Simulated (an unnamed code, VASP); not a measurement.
# One calculation of MgO2, two programs

INCAR

```
SYSTEM = MgO2
PREC     = Accurate       ! precision mode
ENCUT    = 520            ! plane-wave cutoff, eV
EDIFF    = 1E-6           ! SCF threshold, eV
ISMEAR   = 0              ! smearing method
SIGMA    = 0.05           ! smearing width, eV
LREAL    = .False.        ! projectors in reciprocal space
LASPH    = .True.         ! aspherical terms in the spheres
NELM     = 100            ! most SCF steps
ALGO     = Normal         ! electronic algorithm
ISIF     = 2              ! what is computed and relaxed
LWAVE    = .False.        ! write WAVECAR
LCHARG   = .False.        ! write CHGCAR
GGA      = PS             ! functional
NBANDS   = 14             ! bands
```

The input KPOINTS:

```
Automatic mesh
0
Gamma
  12 12 12
  0 0 0
```

File POSCAR:

```
MgO2
1.0
    1.6288324313      0.9404068427      3.5463885580
   -1.6288324313      0.9404068427      3.5463885580
    0.0000000000     -1.8808136853      3.5463885580
Mg O
1 2
Direct
    0.0000000000      0.0000000000      0.0000000000
    0.4287860000      0.4287860000      0.4287860000
    0.5712140000      0.5712140000      0.5712140000
```

Input for the unnamed code:

```yaml
crystal:
  lattice:
    - [1.6288324313, 0.9404068427, 3.546388558]
    - [-1.6288324313, 0.9404068427, 3.546388558]
    - [0.0, -1.8808136853, 3.546388558]
  atoms:
    - { symbol: Mg, position: [0.0, 0.0, 0.0] }
    - { symbol: O, position: [0.428786, 0.428786, 0.428786] }
    - { symbol: O, position: [0.571214, 0.571214, 0.571214] }
basis:
  ecutwfc: 420
kpoints:
  mp_grid: { grid: [12, 12, 12] }
hamiltonian:
  xc: pbesol
scf:
  occupations: { method: gaussian, width: 0.05 }
output:
  forces: true
  stress: true
  eigenvalues: true
```

Change from the starting cell: strain +0.015 along x and y, +0.015 along z, atoms carried along.

Alike in both runs: task single point; functional PBEsol; k mesh 12 × 12 × 12; occupations gaussian, width 0.05 eV; no spin polarisation.

|  | VASP | unnamed code |
| --- | --- | --- |
| version | VASP 6.6.1 | unnamed code |
| potentials or method | VASP PAW PBE potentials, release 64 (Mg, O) | scalar-relativistic, plane waves, PAW |
| plane-wave cutoff (eV) | 520 | 420 |
| valence electrons in the cell | 14 | 22 |

The unnamed code gave:

```
gap on the k mesh at the Fermi level (eV)                     : 1.97
least direct gap on the mesh (eV)                             : 1.97
pressure (GPa)                                                : -9.7
traceless stress, the component that is largest in VASP (GPa) : -4.18
rms of the force components (eV/Å)                            : 0.231
```

Task: Which values does VASP return?

Result: gap on the k mesh at the Fermi level (eV): 1.95; least direct gap on the mesh (eV): 1.95; pressure (GPa): -9.9; traceless stress, the component that is largest in VASP (GPa): -3.29; rms of the force components (eV/Å): 0.156.

VASP's potentials were made for PBE, not for PBEsol. Atom by atom the forces differ by 0.075 eV/Å (rms over components). VASP's potentials hold 14 valence electrons a cell and the unnamed code's 22, so a difference there can come from the potentials and not from the codes.

Run times:

- unnamed code: 3.6 s of wall time on 1 thread of an Arm Neoverse V2, started by `dft run input.yaml --threads 1 --pin off --max-ram 2560MiB --backend cpu --events-out ev --progress --plain --runs-dir out`.

Each run was timed once on a shared host, so it is rough. A time includes anything else that the run computed. The unnamed code was a development build. These times show the scale of the cost.
